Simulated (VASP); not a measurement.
# C in VASP: notebook, part 2 of 2

VASP 6.6.1. The steps go on from the part before.

### 3 Electric field gradients, LDA

File INCAR:

```
SYSTEM = C
PREC = Accurate ; ENCUT = 520
EDIFF = 1E-8 ; ISMEAR = -1
SIGMA = 0.03 ; LREAL = .False.
LASPH = .True. ; NELM = 100
ALGO = Normal ; ISIF = 2
LWAVE = .False. ; LCHARG = .False.
LEFG = .True. ; NBANDS = 8
```

File KPOINTS:

```
Automatic mesh
0
Gamma
  16 16 16
  0 0 0
```

File POSCAR:

```
C
1.0
   -1.1840705558      1.1840705558      1.1840705558
    1.1840705558     -1.1840705558      1.1840705558
    1.1840705558      1.1840705558     -1.1840705558
C
1
Direct
    0.0000000000      0.0000000000      0.0000000000
```

Potentials or basis: VASP PAW LDA potentials, release 64 (C).

On the command line:

```sh
$ cat potpaw_LDA.64/C/POTCAR > POTCAR
$ mpirun -np 1 vasp_std > vasp.out
```

OUTCAR:

```text
SYSTEM = C
   PREC = Accurate
   ENCUT = 520
   EDIFF = 1E-8
   ISMEAR = -1
   LREAL = .False.
   LASPH = .True.
   NELM = 100
   ISIF = 2

 ion  position               nearest neighbor table
   1  0.000  0.000  0.000-

  LATTYP: Found a body centered cubic cell.
 ALAT       =     2.3681411116

  Lattice vectors:

 A1 = (  -1.1840705558,   1.1840705558,   1.1840705558)
 A2 = (   1.1840705558,  -1.1840705558,   1.1840705558)
 A3 = (   1.1840705558,   1.1840705558,  -1.1840705558)

Analysis of symmetry for initial positions (statically):
=====================================================================
 Subroutine PRICEL returns:
 Original cell was already a primitive cell.

 Routine SETGRP: Setting up the symmetry group for a
 body centered cubic supercell.

 Subroutine GETGRP returns: Found 48 space group operations
 (whereof 48 operations were pure point group operations)
[... 443 lines left out ...]

 VOLUME and BASIS-vectors are now :
 -----------------------------------------------------------------------------
  energy-cutoff  :      520.00
  volume of cell :        6.64
      direct lattice vectors                 reciprocal lattice vectors
    -1.184070556  1.184070556  1.184070556     0.000000000  0.422272134  0.422272134
     1.184070556 -1.184070556  1.184070556     0.422272134  0.000000000  0.422272134
     1.184070556  1.184070556 -1.184070556     0.422272134  0.422272134  0.000000000

 POSITION                                       TOTAL-FORCE (eV/Angst)
 -----------------------------------------------------------------------------------
      0.00000      0.00000      0.00000        -0.000000     -0.000000     -0.000000
 -----------------------------------------------------------------------------------
    total drift:                                0.000000      0.000000     -0.000000

  FREE ENERGIE OF THE ION-ELECTRON SYSTEM (eV)
  ---------------------------------------------------
  free  energy   TOTEN  =        -5.7674353260 eV

  energy  without entropy=       -5.7660805467  energy(sigma->0) =       -5.76675794

 Electric field gradients (V/A^2)
---------------------------------------------------------------------
 ion       V_xx      V_yy      V_zz      V_xy      V_xz      V_yz
---------------------------------------------------------------------
   1      -0.000     0.000     0.000    -0.000    -0.000    -0.000
---------------------------------------------------------------------

 Electric field gradients after diagonalization (V/A^2)
 (convention: |V_zz| > |V_xx| > |V_yy|)
----------------------------------------------------------------------
 ion       V_xx      V_yy      V_zz     asymmetry (V_yy - V_xx)/ V_zz
----------------------------------------------------------------------
   1       0.000     0.000    -0.000       0.000
----------------------------------------------------------------------

           NMR quadrupolar parameters

 Cq : quadrupolar parameter    Cq=e*Q*V_zz/h
 eta: asymmetry parameters     (V_yy - V_xx)/ V_zz
 Q  : nuclear electric quadrupole moment in mb (millibarn)
----------------------------------------------------------------------
 ion       Cq(MHz)       eta       Q (mb)
----------------------------------------------------------------------
   1      -0.000       0.000       1.000
----------------------------------------------------------------------
```

OSZICAR:

```text
N       E                     dE             d eps       ncg     rms          rms(c)
DAV:   1    -0.406476895332E+01   -0.40648E+01   -0.24638E+03  2496   0.490E+02
DAV:   2    -0.576057786749E+01   -0.16958E+01   -0.15870E+01  3072   0.293E+01
DAV:   3    -0.576608086139E+01   -0.55030E-02   -0.55019E-02  2560   0.181E+00
DAV:   4    -0.576608231469E+01   -0.14533E-05   -0.14543E-05  3384   0.291E-02
DAV:   5    -0.576608231443E+01    0.25429E-09   -0.21640E-09  2584   0.204E-04    0.981E-01
DAV:   6    -0.576684636372E+01   -0.76405E-03   -0.37961E-04  2560   0.121E-01    0.573E-01
DAV:   7    -0.576743874126E+01   -0.59238E-03   -0.66632E-04  2624   0.167E-01    0.345E-02
DAV:   8    -0.576743532192E+01    0.34193E-05   -0.22655E-05  2472   0.310E-02    0.551E-03
DAV:   9    -0.576743533445E+01   -0.12535E-07   -0.83769E-08  2832   0.279E-03    0.313E-03
DAV:  10    -0.576743532604E+01    0.84112E-08   -0.13018E-08  2496   0.790E-04
   1 F= -.57674353E+01 E0= -.57667579E+01  d E =-.135478E-02
```

stdout:

```text
POSCAR found type information on POSCAR C
 POSCAR found :  1 types and       1 ions
 scaLAPACK will be used
 LDA part: xc-table for (Slater(with rela. corr.)+CA(PZ))
 , standard interpolation
 POSCAR, INCAR and KPOINTS ok, starting setup
 FFT: planning ... GRIDC
 FFT: planning ... GRID_SOFT
 FFT: planning ... GRID
 WAVECAR not read
 entering main loop
ion   1
```

It took 5 s on 1 thread of Intel Xeon 8259CL, shared host; peak memory 0.1 GiB.

Results:

| Item | Value |
| --- | --- |
| Free energy | -5.7674 eV |
| Pressure | -11.0 GPa |
| Band gap on the k mesh | zero (band 2 reaches 17.60 eV, above the bottom of band 3 at 3.65 eV) |

Caveat: without QUAD_EFG the Cq values of the log hold for a quadrupole moment of 1 mb, not for the nuclei.

### 4 Electric field gradients, PBEsol

File INCAR:

```
  PREC = Accurate
  ENCUT = 520
  EDIFF = 1E-8
  ISMEAR = -1
  SIGMA = 0.03
  LREAL = F
  LASPH = T
  NELM = 80
  ALGO = Normal
  ISIF = 2
  LWAVE = F
  LCHARG = F
  GGA = PS
  LEFG = T
  NBANDS = 8
```

File KPOINTS:

```
regular mesh
0
Gamma
  16 16 16
```

POSCAR is that of step 3.

Potentials or basis: VASP PAW PBE potentials, release 64 (C).

On the command line:

```sh
$ cat potpaw_PBE.64/C/POTCAR > POTCAR
$ mpirun -np 1 vasp_std > vasp.out
```

OUTCAR:

```text
PREC = Accurate
   ENCUT = 520
   EDIFF = 1E-8
   ISMEAR = -1
   LREAL = F
   LASPH = T
   NELM = 80
   ISIF = 2
   GGA = PS

 ion  position               nearest neighbor table
   1  0.000  0.000  0.000-

  LATTYP: Found a body centered cubic cell.
 ALAT       =     2.3681411116

  Lattice vectors:

 A1 = (  -1.1840705558,   1.1840705558,   1.1840705558)
 A2 = (   1.1840705558,  -1.1840705558,   1.1840705558)
 A3 = (   1.1840705558,   1.1840705558,  -1.1840705558)

Analysis of symmetry for initial positions (statically):
=====================================================================
 Subroutine PRICEL returns:
 Original cell was already a primitive cell.

 Routine SETGRP: Setting up the symmetry group for a
 body centered cubic supercell.
[... 444 lines left out ...]
  in kB      -73.1522804    -73.1522804    -73.1522804     -0.0000000      0.0000000      0.0000000
  external PRESSURE =     -73.1522804 kB  Pullay stress =       0.0000000 kB

 VOLUME and BASIS-vectors are now :
 -----------------------------------------------------------------------------
  energy-cutoff  :      520.00
  volume of cell :        6.64
      direct lattice vectors                 reciprocal lattice vectors
    -1.184070556  1.184070556  1.184070556     0.000000000  0.422272134  0.422272134
     1.184070556 -1.184070556  1.184070556     0.422272134  0.000000000  0.422272134
     1.184070556  1.184070556 -1.184070556     0.422272134  0.422272134  0.000000000

 POSITION                                       TOTAL-FORCE (eV/Angst)
 -----------------------------------------------------------------------------------
      0.00000      0.00000      0.00000        -0.000000      0.000000     -0.000000
 -----------------------------------------------------------------------------------
    total drift:                               -0.000000      0.000000     -0.000000

  FREE ENERGIE OF THE ION-ELECTRON SYSTEM (eV)
  ---------------------------------------------------
  free  energy   TOTEN  =        -5.4195114087 eV

  energy  without entropy=       -5.4179435143  energy(sigma->0) =       -5.41872746

 Electric field gradients (V/A^2)
---------------------------------------------------------------------
 ion       V_xx      V_yy      V_zz      V_xy      V_xz      V_yz
---------------------------------------------------------------------
   1      -0.000    -0.000    -0.000    -0.000    -0.000    -0.000
---------------------------------------------------------------------

 Electric field gradients after diagonalization (V/A^2)
 (convention: |V_zz| > |V_xx| > |V_yy|)
----------------------------------------------------------------------
 ion       V_xx      V_yy      V_zz     asymmetry (V_yy - V_xx)/ V_zz
----------------------------------------------------------------------
   1       0.000     0.000    -0.000       0.000
----------------------------------------------------------------------

           NMR quadrupolar parameters

 Cq : quadrupolar parameter    Cq=e*Q*V_zz/h
 eta: asymmetry parameters     (V_yy - V_xx)/ V_zz
 Q  : nuclear electric quadrupole moment in mb (millibarn)
----------------------------------------------------------------------
 ion       Cq(MHz)       eta       Q (mb)
----------------------------------------------------------------------
   1      -0.000       0.000       1.000
----------------------------------------------------------------------
```

Wall time 4.1 s (1 thread of Intel Xeon 8259CL, shared host); peak memory 0.11 GiB.

What came out:

* Free energy: -5.4195 eV
* Pressure: -7.3 GPa
* Band gap on the k mesh: zero (band 2 reaches 17.76 eV, above the bottom of band 3 at 3.60 eV)

Levels at points of the mesh, in eV from the Fermi level:
```
           k point  band 1  band 2  band 3  band 4  band 5
(0.00, 0.00, 0.00)  -19.72    9.18    9.18    9.18   33.30
(0.50, 0.00, 0.00)   -8.97   -8.57    4.48    7.74   21.68
(0.50, 0.50, 0.50)   -1.57   -1.57   -1.57    0.78   11.81
```

Caveat: without QUAD_EFG the Cq values of the log hold for a quadrupole moment of 1 mb, not for the nuclei; the PAW data sets were made with another functional, which shifts forces and pressure a little.

### 5 Summary

| level | potentials or basis | cell | gap on the mesh (eV) | pressure (GPa) |
| --- | --- | --- | --- | --- |
| PBE | VASP PAW PBE potentials, release 64 (C) | a = 2.051 Å, angles 108.9, 108.9, 110.7°, 1 atom | none | 0.1 |
| LDA | VASP PAW LDA potentials, release 64 (C) | a = 2.051 Å, angles 109.5°, 1 atom | none | -11.0 |
| PBEsol | VASP PAW PBE potentials, release 64 (C) | a = 2.051 Å, angles 109.5°, 1 atom | none | -7.3 |

Alike in all rows: task electric field gradients; no spin polarisation; k mesh 16 × 16 × 16; cutoff (eV) 520; smearing fermi-dirac 0.03 eV.

Caveats: the PAW data sets were made with another functional, which shifts forces and pressure a little (some runs).

Absolute energies hang on the potentials; compare differences alone.
